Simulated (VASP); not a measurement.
# CdTe (P-1) in VASP: further runs

The runs below take CdTe through single point, with PBEsol.

All numbers are computed with VASP 6.6.1; they aren't measurements. Logs are shortened: lines on timing, memory, paths and dates and some standing lists are left out, and cuts for length are marked.

**1. The cell of the first run**

The typed cell holds 4 atoms: a = 4.341 Å, b = 4.370 Å, c = 6.091 Å, α = 89.46°, β = 90.00°, γ = 90.55°.

**2. Single point, PBEsol**

INCAR

```
  PREC = Accurate
  ENCUT = 520
  EDIFF = 1E-6
  ISMEAR = -1
  SIGMA = 0.02
  LREAL = False
  LASPH = True
  NELM = 100
  ALGO = Normal
  ISIF = 2
  LWAVE = False
  LCHARG = False
  GGA = PS
  NBANDS = 26
```

KPOINTS

```
regular mesh
0
Gamma
  6 6 4
```

POSCAR

```
CdTe
1.0
    3.0549756367     -3.0843913633     -0.0000977267
    3.0756063633      3.1048266367      0.0205330000
    0.0203021733      0.0203021733      6.0906520000
Cd Te
2 2
Direct
    0.2770300000      0.7229700000      0.7500000000
    0.7229700000      0.2770300000      0.2500000000
    0.7661370000      0.2338630000      0.7500000000
    0.2338630000      0.7661370000      0.2500000000
```

Potentials or basis: VASP PAW PBE potentials, release 64 (Cd, Te).

Command:

```console
$ cat potpaw_PBE.64/Cd/POTCAR potpaw_PBE.64/Te/POTCAR > POTCAR
$ mpirun -np 1 vasp_std > vasp.out
```

OUTCAR:

```text
PREC = Accurate
   ENCUT = 520
   EDIFF = 1E-6
   ISMEAR = -1
   LREAL = False
   LASPH = True
   NELM = 100
   ISIF = 2
   GGA = PS

 ion  position               nearest neighbor table
   1  0.277  0.723  0.750-   3 3.03   4 3.06   4 3.06   3 3.07   3 3.07   3 3.16
   2  0.723  0.277  0.250-   4 3.03   3 3.06   3 3.06   4 3.07   4 3.07   4 3.16
   3  0.766  0.234  0.750-   1 3.03   2 3.06   2 3.06   1 3.07   1 3.07   1 3.16
   4  0.234  0.766  0.250-   2 3.03   1 3.06   1 3.06   2 3.07   2 3.07   2 3.16

  LATTYP: Found a triclinic cell.
 ALAT       =     4.3703231631
 B/A-ratio  =     0.9933448184
 C/A-ratio  =     1.3936543011
 COS(alpha) =     0.0000450970
 COS(beta)  =     0.0094121155
 COS(gamma) =     0.0095189823

  Lattice vectors:

 A1 = (   3.0756063633,   3.1048266367,   0.0205330000)
 A2 = (  -3.0549756367,   3.0843913633,   0.0000977267)
 A3 = (   0.0203021733,   0.0203021733,   6.0906520000)

Analysis of symmetry for initial positions (statically):
=====================================================================
 Subroutine PRICEL returns:
 Original cell was already a primitive cell.

 Routine SETGRP: Setting up the symmetry group for a
 triclinic supercell.

 Subroutine GETGRP returns: Found  2 space group operations
 (whereof  2 operations were pure point group operations)
 out of a pool of  2 trial point group operations.

The static configuration has the point symmetry S_2 .

Analysis of symmetry for dynamics (positions and initial velocities):
=====================================================================
 Subroutine PRICEL returns:
 Original cell was already a primitive cell.

 Routine SETGRP: Setting up the symmetry group for a
 triclinic supercell.

 Subroutine GETGRP returns: Found  2 space group operations
 (whereof  2 operations were pure point group operations)
 out of a pool of  2 trial point group operations.

The dynamic configuration has the point symmetry S_2 .

 Subroutine INISYM returns: Found  2 space group operations
 (whereof  2 operations are pure point group operations),
 and found     1 'primitive' translations

----------------------------------------------------------------------------------------

                                     Primitive cell

  volume of cell :     115.5465

  direct lattice vectors                    reciprocal lattice vectors
     3.054975637 -3.084391363 -0.000097727     0.163657057 -0.162116807 -0.000005134
     3.075606363  3.104826637  0.020533000     0.162583469  0.161032951 -0.001078721
     0.020302173  0.020302173  6.090652000    -0.000545481 -0.000545481  0.164189671

  length of vectors
     4.341237869  4.370323163  6.090719674     0.230359483  0.228836535  0.164191483

  position of ions in fractional coordinates (direct lattice)
     0.277030000  0.722970000  0.750000000
     0.722970000  0.277030000  0.250000000
     0.766137000  0.233863000  0.750000000
     0.233863000  0.766137000  0.250000000

  ion indices of the primitive-cell ions
   primitive index   ion index
                 1           1
                 2           2
                 3           3
                 4           4

----------------------------------------------------------------------------------------

 KPOINTS: regular mesh

Automatic generation of k-mesh.
 Grid dimensions read from file:
 generate k-points for:    6    6    4

 Generating k-lattice:

  Cartesian coordinates                     Fractional coordinates (reciprocal lattice)
     0.027276176 -0.027019468 -0.000000856     0.166666667 -0.000000000  0.000000000
     0.027097245  0.026838825 -0.000179787    -0.000000000  0.166666667  0.000000000
    -0.000136370 -0.000136370  0.041047418     0.000000000  0.000000000  0.250000000

  Length of vectors
     0.038393247  0.038139422  0.041047871

  Shift w.r.t. Gamma in fractional coordinates (k-lattice)
     0.000000000  0.000000000  0.000000000

 Subroutine IBZKPT returns following result:
 ===========================================

 Found     76 irreducible k-points:

 Following reciprocal coordinates:
            Coordinates               Weight
  0.000000  0.000000  0.000000      1.000000
  0.166667 -0.000000 -0.000000      2.000000
  0.333333 -0.000000 -0.000000      2.000000
  0.500000 -0.000000 -0.000000      1.000000
 -0.000000  0.166667  0.000000      2.000000
  0.166667  0.166667  0.000000      2.000000
[... 16 lines left out ...]
  0.333333 -0.000000  0.250000      2.000000
  0.500000 -0.000000  0.250000      2.000000
 [... further k-points ...]
   k-points           NKPTS =     76   k-points in BZ     NKDIM =     76   number of bands    NBANDS=     26
   number of dos      NEDOS =    301   number of ions     NIONS =      4
   total plane-waves  NPLWV =  55296
   dimension x,y,z NGX =    32 NGY =   36 NGZ =   48
   dimension x,y,z NGXF=    64 NGYF=   72 NGZF=   96
   ions per type =               2   2
   NGX,Y,Z   is equivalent  to a cutoff of  12.25, 13.69, 13.10 a.u.
   NGXF,Y,Z  is equivalent  to a cutoff of  24.51, 27.39, 26.20 a.u.
 SYSTEM =  unknown system
   PREC   = accura    normal or accurate (medium, high low for compatibility)
   ISTART =      0    job   : 0-new  1-cont  2-samecut
   ICHARG =      2    charge: 1-file 2-atom 10-const
   ISPIN  =      1    spin polarized calculation?
   LNONCOLLINEAR =      F non collinear calculations
   LSORBIT =      F    spin-orbit coupling
   LASPH  =      T    aspherical Exc in radial PAW
   ENCUT  =  520.0 eV  38.22 Ry    6.18 a.u.   8.07  8.13 11.32*2*pi/ulx,y,z
   NELM   =    100;   NELMIN=  2; NELMDL= -5     # of ELM steps
   EDIFF  = 0.1E-05   stopping-criterion for ELM
   LREAL  =      F    real-space projection
   EDIFFG = 0.1E-04   stopping-criterion for IOM
   NSW    =      0    number of steps for IOM
   IBRION =     -1    ionic relax: 0-MD 1-quasi-New 2-CG
   NFREE  =      0    steps in history (QN), initial steepest desc. (CG)
   ISIF   =      2    stress and relaxation
   ISYM   =      2    0-nonsym 1-usesym 2-fastsym
   POTIM  = 0.5000    time-step for ionic-motion
   TEBEG  =    0.0;   TEEND  =   0.0 temperature during run
   PSTRESS=    0.0 pullay stress
   NELECT =      36.0000    total number of electrons
   NUPDOWN=      -1.0000    fix difference up-down
   EMIN   =  10.00;   EMAX   =-10.00  energy-range for DOS
   EFERMI =   0.00;   METHOD = LEGACY
   ISMEAR =    -1;   SIGMA  =   0.02  broadening in eV -4-tet -1-fermi 0-gaus
   EFERMI_NEDOS =   21; number of points for ismear=-14 and -15
   IALGO  =     38    algorithm
   IMIX   =      4    mixing-type and parameters
     AMIX     =   0.40;   BMIX     =  1.00
     AMIX_MAG =   1.60;   BMIX_MAG =  1.00
  volume/ion in A,a.u.               =      28.89       194.94
  Fermi-wavevector in a.u.,A,eV,Ry     =   1.109831  2.097276 16.758624  1.231724
  Thomas-Fermi vector in A             =   2.246375
   LORBIT       =      0    0 simple, 1 ext, 2 COOP (PROOUT), +10 PAW based schemes
   GGA     = PS    functional components
   LHFCALC =     F    Hartree Fock is set to
   AEXX    =    0.0000 exact exchange contribution
   IVDW    =     0    specifies the selected vdW correction
   LEPSILON=     F    determine dielectric tensor
   LRPA    =     F    only Hartree local field effects (RPA)
 non-spin polarized calculation
  energy-cutoff  :      520.00
  volume of cell :      115.55
 maximum number of plane-waves:      3144
   NGX = 17   NGY = 17   NGZ = 23

 number of electron      35.9999995 magnetization

 Free energy of the ion-electron system (eV)
  ---------------------------------------------------
  ext. energy  EPLUGINS =         0.00000000
  ---------------------------------------------------
  free energy    TOTEN  =       -10.38084643 eV

  energy without entropy =      -10.37591922  energy(sigma->0) =      -10.37838283

 E-fermi :   3.6080     XC(G=0):  -9.8149

 val. band max:        3.6028312005   @ k =  -0.1667   0.1667   0.2500
 cond. band min:       3.6111041128   @ k =  -0.0000   0.5000   0.5000
 fundamental gap:      0.0082729124
 Fermi energy:         3.6079620901

 k-point     1 :       0.0000    0.0000    0.0000
  band No.  band energies     occupation
      1      -7.8797      2.00000
      2      -7.0444      2.00000
      3      -4.6012      2.00000
      4      -4.5882      2.00000
      5      -4.5717      2.00000
      6      -4.5489      2.00000
[... 18 lines left out ...]
     25      11.1619      0.00000
     26      11.3046      0.00000

 k-point     2 :       0.1667   -0.0000   -0.0000
  band No.  band energies     occupation
      1      -7.7402      2.00000
      2      -6.9850      2.00000
      3      -4.6138      2.00000
      4      -4.5970      2.00000
      5      -4.5855      2.00000
      6      -4.5643      2.00000
[... 18 lines left out ...]
     25      10.7091      0.00000
     26      11.2790      0.00000

 k-point     3 :       0.3333   -0.0000   -0.0000
  band No.  band energies     occupation
      1      -7.3829      2.00000
      2      -6.8946      2.00000
      3      -4.6697      2.00000
      4      -4.6611      2.00000
      5      -4.6051      2.00000
      6      -4.5660      2.00000
[... 18 lines left out ...]
     25       9.5872      0.00000
     26      11.0387      0.00000

 k-point     4 :       0.5000   -0.0000   -0.0000
  band No.  band energies     occupation
      1      -7.0617      2.00000
      2      -6.9590      2.00000
      3      -4.6953      2.00000
      4      -4.6916      2.00000
      5      -4.6014      2.00000
      6      -4.5891      2.00000
[... 18 lines left out ...]
     25       9.6338      0.00000
     26      10.3025      0.00000
[... 496 lines left out ...]
      1      -7.5863      2.00000
      2      -7.0258      2.00000
      3      -4.6427      2.00000
      4      -4.6133      2.00000
      5      -4.5895      2.00000
      6      -4.5818      2.00000
[... 18 lines left out ...]
     25      10.5294      0.00000
     26      10.7141      0.00000

 k-point    23 :       0.3333   -0.0000    0.2500
  band No.  band energies     occupation
      1      -7.2484      2.00000
      2      -6.8817      2.00000
      3      -4.6831      2.00000
      4      -4.6777      2.00000
      5      -4.6448      2.00000
      6      -4.5812      2.00000
[... 18 lines left out ...]
     25       9.2084      0.00000
     26      10.8433      0.00000

 k-point    24 :       0.5000   -0.0000    0.2500
  band No.  band energies     occupation
      1      -6.9651      2.00000
      2      -6.8844      2.00000
      3      -4.7079      2.00000
      4      -4.7052      2.00000
      5      -4.6381      2.00000
      6      -4.6312      2.00000
[... 18 lines left out ...]
     25       9.8206      0.00000
     26      10.1962      0.00000

 [... further k-points ...]
[... 5 lines left out ...]
  --------------------------------------------------------------------------------------
  -------------------------------------------------------------------------------------
  Total       -2.2654178     -2.1637404     -2.0977995     -0.0495025     -0.0581338     -0.0493223
  in kB      -31.4124676    -30.0026004    -29.0882593     -0.6864051     -0.8060887     -0.6839070
  external PRESSURE =     -30.1677758 kB  Pullay stress =       0.0000000 kB

 VOLUME and BASIS-vectors are now :
 -----------------------------------------------------------------------------
  energy-cutoff  :      520.00
  volume of cell :      115.55
      direct lattice vectors                 reciprocal lattice vectors
     3.054975637 -3.084391363 -0.000097727     0.163657057 -0.162116807 -0.000005134
     3.075606363  3.104826637  0.020533000     0.162583469  0.161032951 -0.001078721
     0.020302173  0.020302173  6.090652000    -0.000545481 -0.000545481  0.164189671

 POSITION                                       TOTAL-FORCE (eV/Angst)
 -----------------------------------------------------------------------------------
      3.08512      1.40545      4.58281         0.000871      0.036437     -0.000992
      3.06577     -1.36472      1.52828        -0.000871     -0.036437      0.000992
      3.07503     -1.62174      4.57272        -0.002733      0.016546      0.000063
      3.07586      1.66247      1.53837         0.002733     -0.016546     -0.000063
 -----------------------------------------------------------------------------------
    total drift:                                0.000000      0.000000      0.000000

  FREE ENERGIE OF THE ION-ELECTRON SYSTEM (eV)
  ---------------------------------------------------
  free  energy   TOTEN  =       -10.3808464338 eV

  energy  without entropy=      -10.3759192212  energy(sigma->0) =      -10.37838283
```

Run time: 64 s. Hardware: 1 thread of Intel Xeon 6975P-C (Granite Rapids), shared host; peak memory 0.35 GiB.

What came out:

```yaml
Free_energy: -10.3808 eV
Pressure: -3.0 GPa
Largest_force: 0.036 eV/Å
Band_gap_on_the_k_mesh: zero (band 18 reaches 3.70 eV, above the bottom of band 19 at 2.33 eV)
```

Forces in eV/Å, atoms in the order of the input:
```
Cd   0.001  0.036 -0.001
Cd  -0.001 -0.036  0.001
Te  -0.003  0.017  0.000
Te   0.003 -0.017  0.000
```

Stress tensor (GPa, compression positive):
```
-3.14 -0.07 -0.07
-0.07 -3.00 -0.08
-0.07 -0.08 -2.91
```

Levels at points of the mesh, in eV from the Fermi level:
| k point | band 16 | band 17 | band 18 | band 19 | band 20 | band 21 |
| --- | --- | --- | --- | --- | --- | --- |
| (0.00, 0.00, 0.00) | -1.32 | -0.45 | -0.38 | -0.31 | 0.20 | 4.21 |
| (0.50, 0.00, 0.00) | -2.27 | -0.24 | -0.17 | 2.51 | 2.57 | 4.44 |
| (0.00, 0.50, 0.00) | -2.29 | -0.21 | -0.14 | 2.57 | 2.63 | 4.50 |
| (0.50, 0.50, 0.00) | -1.99 | -1.92 | -1.91 | -1.28 | -1.22 | 4.10 |
| (0.00, 0.00, 0.50) | -1.29 | -1.21 | -1.21 | 1.59 | 1.60 | 5.02 |
| (0.50, 0.00, 0.50) | -0.05 | 0.01 | 0.02 | 2.64 | 2.65 | 3.92 |
| (0.00, 0.50, 0.50) | -0.01 | 0.00 | 0.05 | 2.65 | 2.72 | 3.97 |
| (0.50, 0.50, 0.50) | -3.12 | -3.09 | -3.09 | 2.36 | 2.38 | 4.74 |

Caveat: the PAW data sets were made with another functional, which shifts forces and pressure a little; spin-orbit coupling is left out, which moves the levels of the heavy elements.

**3. Single point, PBEsol**

INCAR

```
PREC = Accurate
ENCUT = 520
EDIFF = 1E-7
ISMEAR = -1
SIGMA = 0.02
LREAL = False
LASPH = True
NELM = 100
ALGO = Normal
ISIF = 2
LWAVE = False
LCHARG = True
GGA = PS
LELF = True
LVHAR = True
NBANDS = 26
```

KPOINTS is that of step 2.

POSCAR

```
CdTe
1.0
    3.0498179550     -3.0792825450     -0.0001465900
    3.0807640450      3.1099354550      0.0307995000
    0.0304532600      0.0304532600      6.0906520000
Cd Te
2 2
Direct
    0.2770300000      0.7229700000      0.7500000000
    0.7229700000      0.2770300000      0.2500000000
    0.7661370000      0.2338630000      0.7500000000
    0.2338630000      0.7661370000      0.2500000000
```

Potentials or basis: VASP PAW PBE potentials, release 64 (Cd, Te).

Command:

```console
$ cat potpaw_PBE.64/Cd/POTCAR potpaw_PBE.64/Te/POTCAR > POTCAR
$ mpirun -np 1 vasp_std > vasp.out
```

Wall time 80 s (1 thread of Intel Xeon 6975P-C (Granite Rapids), shared host); peak memory 0.36 GiB.

Results (log left out):

| Property | Result |
| --- | --- |
| Free energy | -10.3803 eV |
| Pressure | -3.0 GPa |
| Largest force | 0.037 eV/Å |
| Band gap on the k mesh | zero (band 18 reaches 3.71 eV, above the bottom of band 19 at 2.33 eV) |

Forces on the atoms (eV/Å):
```
Cd   0.002  0.037 -0.002
Cd  -0.002 -0.037  0.002
Te  -0.004  0.018  0.000
Te   0.004 -0.018  0.000
```

Stress tensor (GPa, compression positive):
```
-3.13 -0.10 -0.11
-0.10 -3.01 -0.12
-0.11 -0.12 -2.89
```

Levels at points of the mesh, in eV from the Fermi level:
```csv
k point,band 15,band 16,band 17,band 18,band 19,band 20,band 21,band 22
"(0.00, 0.00, 0.00)",-1.96,-1.33,-0.48,-0.37,-0.30,0.20,4.21,6.85
"(0.50, 0.00, 0.00)",-2.30,-2.27,-0.25,-0.18,2.50,2.56,4.42,4.51
"(0.00, 0.50, 0.00)",-2.32,-2.29,-0.20,-0.13,2.59,2.64,4.51,4.59
"(0.50, 0.50, 0.00)",-2.03,-2.01,-1.91,-1.90,-1.28,-1.22,4.10,4.28
"(0.00, 0.00, 0.50)",-1.32,-1.30,-1.20,-1.20,1.59,1.60,5.02,5.03
"(0.50, 0.00, 0.50)",-0.08,-0.06,0.00,0.02,2.63,2.64,3.90,3.90
"(0.00, 0.50, 0.50)",-0.05,-0.01,0.00,0.06,2.64,2.75,3.97,3.99
"(0.50, 0.50, 0.50)",-3.12,-3.12,-3.09,-3.09,2.36,2.39,4.73,4.76
```

Caveat: the PAW data sets were made with another functional, which shifts forces and pressure a little; spin-orbit coupling is left out, which moves the levels of the heavy elements.
